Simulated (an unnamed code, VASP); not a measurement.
**One calculation of Cu16CO, two programs**

File INCAR:

```
  PREC = Accurate
  ENCUT = 520
  EDIFF = 1E-6
  ISMEAR = 0
  SIGMA = 0.1
  LREAL = Auto
  LASPH = T
  NELM = 100
  ALGO = Normal
  ISIF = 2
  LWAVE = F
  LCHARG = F
  LDIPOL = T
  IDIPOL = 3
  DIPOL = 0.5 0.5 0.526
  NBANDS = 108
  LUSENCCL = F
```

The input KPOINTS:

```
regular mesh
0
Gamma
  6 6 1
```

The input POSCAR:

```
Cu16CO
1.0
    5.1123820280      0.0000000000      0.0000000000
    2.5561910140      4.4274527101      0.0000000000
    0.0000000000      0.0000000000     24.2613636694
Cu C O
16 1 1
Direct
    0.0000000000      0.0000000000      0.3709601868
    0.5000000000      0.0000000000      0.3709601868
    0.0000000000      0.5000000000      0.3709601868
    0.5000000000      0.5000000000      0.3709601868
    0.1666666667      0.1666666667      0.4569867289
    0.6666666667      0.1666666667      0.4569867289
    0.1666666667      0.6666666667      0.4569867289
    0.6666666667      0.6666666667      0.4569867289
   -0.1646411654      0.3292823307      0.5427772648
    0.3333333333      0.3333333333      0.5418487434
   -0.1646411654      0.8353588346      0.5427772648
    0.3292823307      0.8353588346      0.5427772648
    0.0000000000      0.0000000000      0.6330503175
    0.4996245850      0.0007508300      0.6261362429
    0.0007508300      0.4996245850      0.6261362429
    0.4996245850      0.4996245850      0.6261362429
    0.0000000000      0.0000000000      0.7093439130
    0.0000000000      0.0000000000      0.7567065818
```

Input for the unnamed code:

```yaml
crystal:
  lattice:
    - [5.112382028, 0.0, 0.0]
    - [2.556191014, 4.4274527101, 0.0]
    - [0.0, 0.0, 24.2613636694]
  atoms:
    - { symbol: Cu, position: [0.0, 0.0, 0.3709601868] }
    - { symbol: Cu, position: [0.5, 0.0, 0.3709601868] }
    - { symbol: Cu, position: [0.0, 0.5, 0.3709601868] }
    - { symbol: Cu, position: [0.5, 0.5, 0.3709601868] }
    - { symbol: Cu, position: [0.1666666667, 0.1666666667, 0.4569867289] }
    - { symbol: Cu, position: [0.6666666667, 0.1666666667, 0.4569867289] }
    - { symbol: Cu, position: [0.1666666667, 0.6666666667, 0.4569867289] }
    - { symbol: Cu, position: [0.6666666667, 0.6666666667, 0.4569867289] }
    - { symbol: Cu, position: [-0.1646411654, 0.3292823307, 0.5427772648] }
    - { symbol: Cu, position: [0.3333333333, 0.3333333333, 0.5418487434] }
    - { symbol: Cu, position: [-0.1646411654, 0.8353588346, 0.5427772648] }
    - { symbol: Cu, position: [0.3292823307, 0.8353588346, 0.5427772648] }
    - { symbol: Cu, position: [0.0, 0.0, 0.6330503175] }
    - { symbol: Cu, position: [0.499624585, 0.00075083, 0.6261362429] }
    - { symbol: Cu, position: [0.00075083, 0.499624585, 0.6261362429] }
    - { symbol: Cu, position: [0.499624585, 0.499624585, 0.6261362429] }
    - { symbol: C, position: [0.0, 0.0, 0.709343913] }
    - { symbol: O, position: [0.0, 0.0, 0.7567065818] }
scf:
  occupations: { method: gaussian, width: 0.1 }
output:
  forces: true
hamiltonian:
  xc: lda
kpoints:
  mp_grid: { grid: [6, 6, 1] }
efield:
  axis: 3
  dipole_correction: true
```

Alike in both runs: task single point; functional LDA; k mesh 6 × 6 × 1; occupations gaussian, width 0.1 eV; no spin polarisation.

|  | VASP | unnamed code |
| --- | --- | --- |
| version | VASP 6.6.1 | unnamed code |
| potentials or method | VASP PAW LDA potentials, release 64 (Cu, C, O) | scalar-relativistic, plane waves, PAW |
| plane-wave cutoff (eV) | 520 | 420 |
| valence electrons in the cell | 186 | 314 |

The unnamed code gave:

```
gap on the k mesh at the Fermi level (eV) : none
rms of the force components (eV/Å)        : 0.245
```

What did VASP give for the same quantities?

gap on the k mesh at the Fermi level (eV): none; rms of the force components (eV/Å): 0.186.

LDA's correlation is that of Perdew and Zunger in VASP and of Perdew and Wang (1992) in the unnamed code. Atom by atom the forces differ by 0.184 eV/Å (rms over components). A gap of «none» marks a metal or a gap that the smearing closes. One of these differences is far larger than is usual between the two programs; its cause wasn't traced. VASP's potentials hold 186 valence electrons a cell and the unnamed code's 314, so a difference there can come from the potentials and not from the codes.

Noted on VASP's run: the standard files for N, O and F lose accuracy on very short bonds.

Cost of the runs:

- unnamed code: 17 s of wall time on 8 threads of an Arm Neoverse V1, started by `dft run input.yaml --threads 8 --pin off --max-ram 12288MiB --backend cpu --events-out ev --progress --plain --runs-dir out`.

Each time is that of a single run on a shared host, so it is rough. A time includes anything else that the run computed. The unnamed code was a development build.
